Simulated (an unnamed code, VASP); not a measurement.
GaSb in VASP and in the unnamed code

```xyz
8
Lattice="-0.0005 3.1119 3.1115 6.2000 3.1017 -3.1019 -6.2067 3.1089 -3.1078" Properties=species:S:1:pos:R:3 pbc="T T T"
Ga   -6.2083    3.1104   -3.1051
Ga    3.1019    3.1086    0.0070
Ga   -3.1031    3.1106   -0.0025
Ga   -0.0019    6.2151    0.0045
Sb   -4.6592    4.6666   -1.5495
Sb   -1.5562    7.7723   -1.5441
Sb   -1.5541    4.6629    1.5571
Sb    1.5484    4.6577   -1.5497
```

Change from the starting cell: cell x4, atoms moved at random (sigma 0.05 Å) and cell strained at random (1.5 %), then relaxed without symmetry.

Alike in both runs: functional PBE; k mesh 6 × 4 × 4; occupations gaussian, width 0.2 eV; no spin polarisation.

The unnamed code relaxed the structure, and its values are those at the end. VASP's run is a single point on that final structure, the one shown.

|  | VASP | unnamed code |
| --- | --- | --- |
| version | VASP 6.6.1 | unnamed code |
| potentials or method | VASP PAW PBE potentials, release 64 (Ga_d, Sb), cutoff 520 eV | scalar-relativistic, plane waves, PAW |
| valence electrons in the cell | 72 | 112 |

The unnamed code gave:

| Quantity | Value |
| --- | --- |
| pressure (GPa) | 0.1 |
| rms of the force components (eV/Å) | 0.006 |

Question: What did VASP give for the same quantities?

Answer: Pressure (GPa): 0.2; rms of the force components (eV/Å): 0.006.

VASP's potentials hold 72 valence electrons a cell and the unnamed code's 112, so a difference there can come from the potentials and not from the codes.

Spin-orbit coupling is off throughout.

How long it took:

|  | VASP | unnamed code |
| --- | --- | --- |
| wall time | not given | 6.1 min |
| run on | 1 core | 1 thread |
| processor | AMD EPYC 9R45 (Zen 5) | Intel Xeon at 2.7 GHz |
| launch command | `mpirun -np 1 vasp_std > vasp.out` | `dft run input.yaml --threads 1 --pin off --max-ram 2560MiB --backend cpu --events-out ev --progress --plain --runs-dir out` |

Each time is that of a single run on a shared host, so it is rough. The unnamed code's time covers its whole relaxation, of 4 steps. The unnamed code was a development build. These times show the scale of the cost.
